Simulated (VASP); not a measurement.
# C (P6_3mc) in VASP: notebook

C is run at these levels: PBEsol; tasks: single point.

Everything below comes from runs of VASP 6.6.1. Logs are shortened: lines on timing, memory, paths and dates and some standing lists are left out, and cuts for length are marked.

## (1) The cell of the first run

The structure is hexagonal, space group P6_3mc (No. 186). The conventional cell has a = 2.428 Å, b = 2.428 Å, c = 6.675 Å, α = 90.00°, β = 90.00°, γ = 120.00°. C (site symmetry 3m) has 3 C at 1.40 Å within 1.9 Å. C (site symmetry 3m) has 3 C at 1.40 Å within 1.9 Å.

## (2) Single point, PBEsol

The input, INCAR:

```
SYSTEM = C
PREC = Accurate ; ENCUT = 600
EDIFF = 1E-6 ; ISMEAR = 1
SIGMA = 0.1 ; LREAL = .False.
LASPH = .True. ; NELM = 120
ALGO = Normal ; ISIF = 2
LWAVE = .False. ; LCHARG = .True.
GGA = PS ; LELF = .True.
LVHAR = .True. ; NBANDS = 16
GGA_COMPAT = .False.
```

The input, KPOINTS:

```
Automatic mesh
0
Gamma
  11 11 4
  0 0 0
```

The input, POSCAR:

```
C
1.0
    2.4281275041      0.0000000000      0.0000000000
   -1.2140637520      2.1028174014      0.0000000000
    0.0000000000      0.0000000000      6.6748930172
C
4
Direct
    0.0000000000      0.0000000000      0.0000000000
    0.0000000000      0.0000000000      0.5000000000
    0.3333333333      0.6666666667      0.0050000000
    0.6666666667      0.3333333333      0.5050000000
```

Potentials or basis: VASP PAW PBE potentials, release 64 (C).

Run with:

```sh
$ cat potpaw_PBE.64/C/POTCAR > POTCAR
$ mpirun -np 1 vasp_std > vasp.out
```

OUTCAR:

```text
SYSTEM = C
   PREC = Accurate
   ENCUT = 600
   EDIFF = 1E-6
   ISMEAR = 1
   LREAL = .False.
   LASPH = .True.
   NELM = 120
   ISIF = 2
   GGA = PS

 ion  position               nearest neighbor table
   1  0.000  0.000  0.000-   3 1.40   3 1.40   3 1.40
   2  0.000  0.000  0.500-   4 1.40   4 1.40   4 1.40
   3  0.333  0.667  0.005-   1 1.40   1 1.40   1 1.40
   4  0.667  0.333  0.505-   2 1.40   2 1.40   2 1.40

  LATTYP: Found a hexagonal cell.
 ALAT       =     2.4281275041
 C/A-ratio  =     2.7489878542

  Lattice vectors:

 A1 = (   2.4281275041,   0.0000000000,   0.0000000000)
 A2 = (  -1.2140637520,   2.1028174014,   0.0000000000)
 A3 = (   0.0000000000,   0.0000000000,   6.6748930172)

Analysis of symmetry for initial positions (statically):
=====================================================================
 Subroutine PRICEL returns:
 Original cell was already a primitive cell.

 Routine SETGRP: Setting up the symmetry group for a
 hexagonal supercell.

 Subroutine GETGRP returns: Found 12 space group operations
 (whereof  6 operations were pure point group operations)
 out of a pool of 24 trial point group operations.

The static configuration has the point symmetry C_3v.
 The point group associated with its full space group is C_6v.

Analysis of symmetry for dynamics (positions and initial velocities):
=====================================================================
 Subroutine PRICEL returns:
 Original cell was already a primitive cell.

 Routine SETGRP: Setting up the symmetry group for a
 hexagonal supercell.

 Subroutine GETGRP returns: Found 12 space group operations
 (whereof  6 operations were pure point group operations)
 out of a pool of 24 trial point group operations.

The dynamic configuration has the point symmetry C_3v.
 The point group associated with its full space group is C_6v.

 Subroutine INISYM returns: Found 12 space group operations
 (whereof  6 operations are pure point group operations),
 and found     1 'primitive' translations

----------------------------------------------------------------------------------------

                                     Primitive cell

  volume of cell :      34.0814

  direct lattice vectors                    reciprocal lattice vectors
     2.428127504  0.000000000  0.000000000     0.411839987  0.237776233  0.000000000
    -1.214063752  2.102817401  0.000000000     0.000000000  0.475552466  0.000000000
     0.000000000  0.000000000  6.674893017     0.000000000  0.000000000  0.149815135

  length of vectors
     2.428127504  2.428125165  6.674893017     0.475552008  0.475552466  0.149815135

  position of ions in fractional coordinates (direct lattice)
     0.000000000  0.000000000  0.000000000
     0.000000000  0.000000000  0.500000000
     0.333333333  0.666666667  0.005000000
     0.666666667  0.333333333  0.505000000

  ion indices of the primitive-cell ions
   primitive index   ion index
                 1           1
                 2           2
                 3           3
                 4           4

----------------------------------------------------------------------------------------

 KPOINTS: Automatic mesh

Automatic generation of k-mesh.
 Grid dimensions read from file:
 generate k-points for:   11   11    4

 Generating k-lattice:

  Cartesian coordinates                     Fractional coordinates (reciprocal lattice)
     0.037439999  0.021616021  0.000000000     0.090909091 -0.000000000  0.000000000
     0.000000000  0.043232042  0.000000000     0.000000000  0.090909091  0.000000000
     0.000000000  0.000000000  0.037453784     0.000000000  0.000000000  0.250000000

  Length of vectors
     0.043232001  0.043232042  0.037453784

  Shift w.r.t. Gamma in fractional coordinates (k-lattice)
     0.000000000  0.000000000  0.000000000

 Subroutine IBZKPT returns following result:
 ===========================================

 Found     48 irreducible k-points:

 Following reciprocal coordinates:
            Coordinates               Weight
  0.000000  0.000000  0.000000      1.000000
  0.090909  0.000000  0.000000      6.000000
  0.181818  0.000000  0.000000      6.000000
  0.272727  0.000000  0.000000      6.000000
  0.363636  0.000000  0.000000      6.000000
  0.454545  0.000000  0.000000      6.000000
[... 16 lines left out ...]
  0.090909  0.090909  0.250000     12.000000
  0.181818  0.090909  0.250000     24.000000
 [... further k-points ...]
   k-points           NKPTS =     48   k-points in BZ     NKDIM =     48   number of bands    NBANDS=     16
   number of dos      NEDOS =    301   number of ions     NIONS =      4
   total plane-waves  NPLWV =  21600
   dimension x,y,z NGX =    20 NGY =   20 NGZ =   54
   dimension x,y,z NGXF=    40 NGYF=   40 NGZF=  108
   ions per type =               4
   NGX,Y,Z   is equivalent  to a cutoff of  13.69, 13.69, 13.45 a.u.
   NGXF,Y,Z  is equivalent  to a cutoff of  27.39, 27.39, 26.90 a.u.
 SYSTEM =  C
   PREC   = accura    normal or accurate (medium, high low for compatibility)
   ISTART =      0    job   : 0-new  1-cont  2-samecut
   ICHARG =      2    charge: 1-file 2-atom 10-const
   ISPIN  =      1    spin polarized calculation?
   LNONCOLLINEAR =      F non collinear calculations
   LSORBIT =      F    spin-orbit coupling
   LASPH  =      T    aspherical Exc in radial PAW
   ENCUT  =  600.0 eV  44.10 Ry    6.64 a.u.   4.85  4.85 13.33*2*pi/ulx,y,z
   NELM   =    120;   NELMIN=  2; NELMDL= -5     # of ELM steps
   EDIFF  = 0.1E-05   stopping-criterion for ELM
   LREAL  =      F    real-space projection
   EDIFFG = 0.1E-04   stopping-criterion for IOM
   NSW    =      0    number of steps for IOM
   IBRION =     -1    ionic relax: 0-MD 1-quasi-New 2-CG
   NFREE  =      0    steps in history (QN), initial steepest desc. (CG)
   ISIF   =      2    stress and relaxation
   ISYM   =      2    0-nonsym 1-usesym 2-fastsym
   POTIM  = 0.5000    time-step for ionic-motion
   TEBEG  =    0.0;   TEEND  =   0.0 temperature during run
   PSTRESS=    0.0 pullay stress
   NELECT =      16.0000    total number of electrons
   NUPDOWN=      -1.0000    fix difference up-down
   EMIN   =  10.00;   EMAX   =-10.00  energy-range for DOS
   EFERMI =   0.00;   METHOD = LEGACY
   ISMEAR =     1;   SIGMA  =   0.10  broadening in eV -4-tet -1-fermi 0-gaus
   EFERMI_NEDOS =   21; number of points for ismear=-14 and -15
   IALGO  =     38    algorithm
   IMIX   =      4    mixing-type and parameters
     AMIX     =   0.40;   BMIX     =  1.00
     AMIX_MAG =   1.60;   BMIX_MAG =  1.00
  volume/ion in A,a.u.               =       8.52        57.50
  Fermi-wavevector in a.u.,A,eV,Ry     =   1.272357  2.404406 22.026373  1.618893
  Thomas-Fermi vector in A             =   2.405240
   LORBIT       =      0    0 simple, 1 ext, 2 COOP (PROOUT), +10 PAW based schemes
   GGA     = PS    functional components
   LHFCALC =     F    Hartree Fock is set to
   AEXX    =    0.0000 exact exchange contribution
   IVDW    =     0    specifies the selected vdW correction
   LEPSILON=     F    determine dielectric tensor
   LRPA    =     F    only Hartree local field effects (RPA)
 non-spin polarized calculation
 Methfessel and Paxton  Order N= 1 SIGMA  =   0.10
  energy-cutoff  :      600.00
  volume of cell :       34.08
 maximum number of plane-waves:      1157
 NGX is ok and might be reduce to    20

 number of electron      16.0000001 magnetization

 Free energy of the ion-electron system (eV)
  ---------------------------------------------------
  ext. energy  EPLUGINS =         0.00000000
  ---------------------------------------------------
  free energy    TOTEN  =       -38.51115566 eV

  energy without entropy =      -38.51139344  energy(sigma->0) =      -38.51123492

 E-fermi :   4.3999     XC(G=0): -10.6781

 val. band max:        4.3327657332   @ k =   0.3636   0.2727   0.0000
 cond. band min:       5.6312969968   @ k =   0.3636   0.2727   0.2500
 fundamental gap:      1.2985312636
 Fermi energy:         4.3999301713

 k-point     1 :       0.0000    0.0000    0.0000
  band No.  band energies     occupation
      1     -15.0643      2.00000
      2     -14.7485      2.00000
      3      -3.9819      2.00000
      4      -1.9357      2.00000
      5       1.9694      2.00000
      6       1.9694      2.00000
[... 8 lines left out ...]
     15      16.7914      0.00000
     16      17.0908      0.00000

 k-point     2 :       0.0909    0.0000    0.0000
  band No.  band energies     occupation
      1     -14.8616      2.00000
      2     -14.5496      2.00000
      3      -3.7331      2.00000
      4      -1.7028      2.00000
      5       1.1781      2.00000
      6       1.2145      2.00000
[... 8 lines left out ...]
     15      16.0705      0.00000
     16      16.4049      0.00000

 k-point     3 :       0.1818    0.0000    0.0000
  band No.  band energies     occupation
      1     -14.2561      2.00000
      2     -13.9556      2.00000
      3      -2.9930      2.00000
      4      -1.0208      2.00000
      5      -0.7583      2.00000
      6      -0.6912      2.00000
[... 8 lines left out ...]
     15      16.6213      0.00000
     16      16.6712      0.00000

 k-point     4 :       0.2727    0.0000    0.0000
  band No.  band energies     occupation
      1     -13.2561      2.00000
      2     -12.9743      2.00000
      3      -3.1878      2.00000
      4      -3.0766      2.00000
      5      -1.7812      2.00000
      6      -0.3938      2.00000
[... 8 lines left out ...]
     15      19.6410      0.00000
     16      19.6873      0.00000

 k-point     5 :       0.3636    0.0000    0.0000
  band No.  band energies     occupation
      1     -11.8787      2.00000
      2     -11.6224      2.00000
      3      -5.6636      2.00000
      4      -5.5125      2.00000
      5      -1.1458      2.00000
      6      -1.0924      2.00000
[... 8 lines left out ...]
     15      19.7049      0.00000
     16      21.7838      0.00000

 k-point     6 :       0.4545    0.0000    0.0000
  band No.  band energies     occupation
      1     -10.1789      2.00000
      2      -9.9615      2.00000
      3      -7.9410      2.00000
      4      -7.7637      2.00000
      5      -1.5439      2.00000
      6      -1.4888      2.00000
[... 8 lines left out ...]
     15      18.9965      0.00000
     16      20.5141      0.00000
[... 267 lines left out ...]
 k-point    21 :       0.3636    0.0000    0.2500
  band No.  band energies     occupation
      1     -11.8430      2.00000
      2     -11.6619      2.00000
      3      -5.6421      2.00000
      4      -5.5352      2.00000
      5      -1.1379      2.00000
      6      -1.1003      2.00000
[... 8 lines left out ...]
     15      20.0355      0.00000
     16      21.5103      0.00000

 k-point    22 :       0.4545    0.0000    0.2500
  band No.  band energies     occupation
      1     -10.1481      2.00000
      2      -9.9943      2.00000
      3      -7.9162      2.00000
      4      -7.7909      2.00000
      5      -1.5359      2.00000
      6      -1.4969      2.00000
[... 8 lines left out ...]
     15      18.5695      0.00000
     16      20.1659      0.00000

 k-point    23 :       0.0909    0.0909    0.2500
  band No.  band energies     occupation
      1     -14.4154      2.00000
      2     -14.2004      2.00000
      3      -2.9890      2.00000
      4      -1.5925      2.00000
      5      -0.0114      2.00000
      6       0.0122      2.00000
[... 8 lines left out ...]
     15      15.4623      0.00000
     16      15.5107      0.00000

 k-point    24 :       0.1818    0.0909    0.2500
  band No.  band energies     occupation
      1     -13.6147      2.00000
      2     -13.4103      2.00000
      3      -2.0460      2.00000
      4      -1.9870      2.00000
      5      -1.9149      2.00000
      6      -0.6713      2.00000
[... 8 lines left out ...]
     15      17.2386      0.00000
     16      17.3660      0.00000

 [... further k-points ...]

------------------------ aborting loop because EDIFF is reached ----------------------------------------

  FORCE on cell =-STRESS in cart. coord.  units (eV):
  Direction    XX          YY          ZZ          XY          YZ          ZX
  --------------------------------------------------------------------------------------
  -------------------------------------------------------------------------------------
  Total        3.6683793      3.6683699      0.1935348      0.0000000     -0.0000000      0.0000000
  in kB      172.4516898    172.4512468      9.0981329      0.0000000     -0.0000000      0.0000000
  external PRESSURE =     118.0003565 kB  Pullay stress =       0.0000000 kB

 VOLUME and BASIS-vectors are now :
 -----------------------------------------------------------------------------
  energy-cutoff  :      600.00
  volume of cell :       34.08
      direct lattice vectors                 reciprocal lattice vectors
     2.428127504  0.000000000  0.000000000     0.411839987  0.237776233  0.000000000
    -1.214063752  2.102817401  0.000000000     0.000000000  0.475552466  0.000000000
     0.000000000  0.000000000  6.674893017     0.000000000  0.000000000  0.149815135

 POSITION                                       TOTAL-FORCE (eV/Angst)
 -----------------------------------------------------------------------------------
      0.00000      0.00000      0.00000         0.000000     -0.000000      0.553396
      0.00000      0.00000      3.33745        -0.000000      0.000000      0.553396
     -0.00000      1.40188      0.03337         0.000000     -0.000000     -0.553396
      1.21406      0.70094      3.37082        -0.000000      0.000000     -0.553396
 -----------------------------------------------------------------------------------
    total drift:                                0.000000      0.000000     -0.000001

  FREE ENERGIE OF THE ION-ELECTRON SYSTEM (eV)
  ---------------------------------------------------
  free  energy   TOTEN  =       -38.5111556640 eV

  energy  without entropy=      -38.5113934449  energy(sigma->0) =      -38.51123492
```

Run time: 34 s. Hardware: 1 thread of AMD EPYC 7R43 (Zen 3), shared host; peak memory 0.12 GiB.

Results:

```
Free energy   : -38.5112 eV
Pressure      : 11.8 GPa
Largest force : 0.553 eV/Å
```

Forces on the atoms (eV/Å):
```
C    0.000  0.000  0.553
C    0.000  0.000  0.553
C    0.000  0.000 -0.553
C    0.000  0.000 -0.553
```

Stress tensor (GPa, compression positive):
```
17.25  0.00  0.00
 0.00 17.25  0.00
 0.00  0.00  0.91
```

Caveat: the stress differs along the axes, from 1 to 17 GPa; this functional lacks dispersion, which binds layers or chains, so the pressure and a relaxed spacing across them are unreliable; the PAW data sets were made with another functional, which shifts forces and pressure a little.

## (3) Single point, PBEsol

This run uses another cell than the first one, of 8.79 Å³/atom.

The input, INCAR:

```
SYSTEM = C
ALGO = Normal
EDIFF = 1E-6
ENCUT = 600
GGA = PS
GGA_COMPAT = .False.
ISIF = 2
ISMEAR = 1
LASPH = .True.
LCHARG = .False.
LREAL = .False.
LWAVE = .False.
NBANDS = 16
NELM = 120
PREC = Accurate
SIGMA = 0.1
```

The input, KPOINTS:

```
k-points
0
Gamma
  11 11 4
  0 0 0
```

The input, POSCAR:

```
C
1.0
    2.4534223193      0.0000000000      0.0000000000
   -1.2267111596      2.1247233258      0.0000000000
    0.0000000000      0.0000000000      6.7444281571
C
4
Direct
    0.0000000000      0.0000000000      0.0000000000
    0.0000000000      0.0000000000      0.5000000000
    0.3333333333      0.6666666667      0.0050000000
    0.6666666667      0.3333333333      0.5050000000
```

Potentials or basis: VASP PAW PBE potentials, release 64 (C).

Run with:

```sh
$ cat potpaw_PBE.64/C/POTCAR > POTCAR
$ mpirun -np 1 vasp_std > vasp.out
```

Run time: 31 s. Hardware: 1 thread of AMD EPYC 7R43 (Zen 3), shared host; peak memory 0.12 GiB.

Results (log left out):

```
Free energy   : -38.5614 eV
Pressure      : 2.4 GPa
Largest force : 0.564 eV/Å
```

Forces on the atoms (eV/Å):
```
C    0.000  0.000  0.564
C    0.000  0.000  0.564
C    0.000  0.000 -0.564
C    0.000  0.000 -0.564
```

Stress tensor (GPa, compression positive):
```
3.22 0.00 0.00
0.00 3.22 0.00
0.00 0.00 0.66
```

Caveat: this functional lacks dispersion, which binds layers or chains, so the pressure and a relaxed spacing across them are unreliable; the PAW data sets were made with another functional, which shifts forces and pressure a little.

## (4) Single point, PBEsol

This run uses another cell than the first one, of 9.06 Å³/atom.

The input, INCAR:

```
ALGO = Normal
EDIFF = 1E-6
ENCUT = 600
GGA = PS
GGA_COMPAT = F
ISIF = 2
ISMEAR = 1
LASPH = T
LCHARG = F
LREAL = F
LWAVE = F
NBANDS = 16
NELM = 120
PREC = Accurate
SIGMA = 0.1
```

The input, KPOINTS:

```
k-points
0
Gamma
  11 11 4
```

The input, POSCAR:

```
C
1.0
    2.4782060403      0.0000000000      0.0000000000
   -1.2391030202      2.1461866303      0.0000000000
    0.0000000000      0.0000000000      6.8125583053
C
4
Direct
    0.0000000000      0.0000000000      0.0000000000
    0.0000000000      0.0000000000      0.5000000000
    0.3333333333      0.6666666667      0.0050000000
    0.6666666667      0.3333333333      0.5050000000
```

Run with:

```sh
$ cat potpaw_PBE.64/C/POTCAR > POTCAR
$ mpirun -np 1 vasp_std > vasp.out
```

It took 44 s on 1 thread of AMD EPYC 7R43 (Zen 3), shared host; peak memory 0.12 GiB.

The run converged. Its results:

* Free energy: -38.5523 eV
* Pressure: -5.9 GPa
* Largest force: 0.572 eV/Å

Forces in eV/Å, atoms in the order of the input:
```
C    0.000  0.000  0.572
C    0.000  0.000  0.572
C    0.000  0.000 -0.572
C    0.000  0.000 -0.572
```

Stress tensor (GPa, compression positive):
```
-9.00  0.00  0.00
 0.00 -9.00  0.00
 0.00  0.00  0.46
```

Caveat: the stress differs along the axes, from -9 to 0 GPa; this functional lacks dispersion, which binds layers or chains, so the pressure and a relaxed spacing across them are unreliable; the PAW data sets were made with another functional, which shifts forces and pressure a little.

## (5) Single point, PBEsol

This run uses another cell than the first one, of 9.33 Å³/atom.

The input, INCAR:

```
ALGO = Normal ; EDIFF = 1E-6
ENCUT = 600 ; GGA = PS
GGA_COMPAT = False ; ISIF = 2
ISMEAR = 1 ; LASPH = True
LCHARG = False ; LREAL = False
LWAVE = False ; NBANDS = 16
NELM = 120 ; PREC = Accurate
SIGMA = 0.1
```

KPOINTS is that of step 4.

The input, POSCAR:

```
C
1.0
    2.5025037274      0.0000000000      0.0000000000
   -1.2512518637      2.1672290175      0.0000000000
    0.0000000000      0.0000000000      6.8793523519
C
4
Direct
    0.0000000000      0.0000000000      0.0000000000
    0.0000000000      0.0000000000      0.5000000000
    0.3333333333      0.6666666667      0.0050000000
    0.6666666667      0.3333333333      0.5050000000
```

Run with:

```sh
$ cat potpaw_PBE.64/C/POTCAR > POTCAR
$ mpirun -np 1 vasp_std > vasp.out
```

Wall time 28 s (1 thread of AMD EPYC 7R43 (Zen 3), shared host); peak memory 0.13 GiB.

It converged, with:

```
Free energy   : -38.4915 eV
Pressure      : -13.0 GPa
Largest force : 0.578 eV/Å
```

Forces in eV/Å, atoms in the order of the input:
```
C    0.000  0.000  0.578
C    0.000  0.000  0.578
C    0.000  0.000 -0.578
C    0.000  0.000 -0.578
```

Stress tensor (GPa, compression positive):
```
-19.66   0.00   0.00
  0.00 -19.66   0.00
  0.00   0.00   0.29
```

Caveat: the stress differs along the axes, from -20 to 0 GPa; this functional lacks dispersion, which binds layers or chains, so the pressure and a relaxed spacing across them are unreliable; the PAW data sets were made with another functional, which shifts forces and pressure a little.

[end of part 1 of 2]
